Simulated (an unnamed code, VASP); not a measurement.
One calculation of Hf, two programs

The input INCAR:

```
PREC = Accurate
ENCUT = 500
EDIFF = 1E-6
ISMEAR = -1
SIGMA = 0.05
LREAL = False
LASPH = True
NELM = 120
ALGO = Normal
ISIF = 2
LWAVE = False
LCHARG = False
GGA = PS
NBANDS = 17
GGA_COMPAT = False
```

The input KPOINTS:

```
Automatic mesh
0
Gamma
  10 10 5
```

POSCAR

```
Hf
1.0
    3.0688320000      0.0000000000      0.0000000000
   -1.5344160000      2.6576864720      0.0000000000
    0.0000000000      0.0000000000      5.0578000000
Hf
2
Direct
    0.6666666667      0.3333333333      0.7500000000
    0.3333333333      0.6666666667      0.2500000000
```

Contents of input.yaml:

```yaml
crystal:
  lattice:
    - [3.068832, 0.0, 0.0]
    - [-1.534416, 2.657686472, 0.0]
    - [0.0, 0.0, 5.0578]
  atoms:
    - { symbol: Hf, position: [0.6666666667, 0.3333333333, 0.75] }
    - { symbol: Hf, position: [0.3333333333, 0.6666666667, 0.25] }
kpoints:
  mp_grid: { grid: [10, 10, 5] }
scf:
  occupations: { method: fermi_dirac, width: 0.05 }
hamiltonian:
  xc: pbesol
  pseudopotentials: { kind: all_electron, lapw: { basis_error: 0.001 } }
output:
  forces: true
  stress: true
  eigenvalues: true
```

Change from the starting cell: strain_xy = -0.04.

Alike in both runs: task single point; functional PBEsol; k mesh 10 × 10 × 5; occupations fermi-dirac, width 0.05 eV; no spin polarisation.

|  | VASP | unnamed code |
| --- | --- | --- |
| version | VASP 6.6.1 | unnamed code |
| potentials or method | VASP PAW PBE potentials, release 64 (Hf_pv), cutoff 500 eV | all-electron LAPW, scalar-relativistic |

The unnamed code gave:

| Quantity | Value |
| --- | --- |
| gap on the k mesh at the Fermi level (eV) | none |
| pressure (GPa) | 5.4 |
| traceless stress, the component that is largest in VASP (GPa) | -3.88 |

Q: Estimate VASP's values.

A: gap on the k mesh at the Fermi level (eV): none; pressure (GPa): 5.0; traceless stress, the component that is largest in VASP (GPa): -3.97.

VASP's potentials were made for PBE, not for PBEsol. A gap of «none» marks a metal or a gap that the smearing closes. The unnamed code ran all-electron here, and VASP with PAW potentials.

Spin-orbit coupling is off throughout.

Cost of the runs:

- unnamed code: 18 s of wall time on 1 thread of an Arm Neoverse V1, started by `dft run input.yaml --threads 1 --pin off --max-ram 3072MiB --backend cpu --events-out ev --progress --plain --runs-dir out`.

Each run was timed once on a host shared with other jobs, which can slow it. A time includes anything else that the run computed. The unnamed code was a development build.
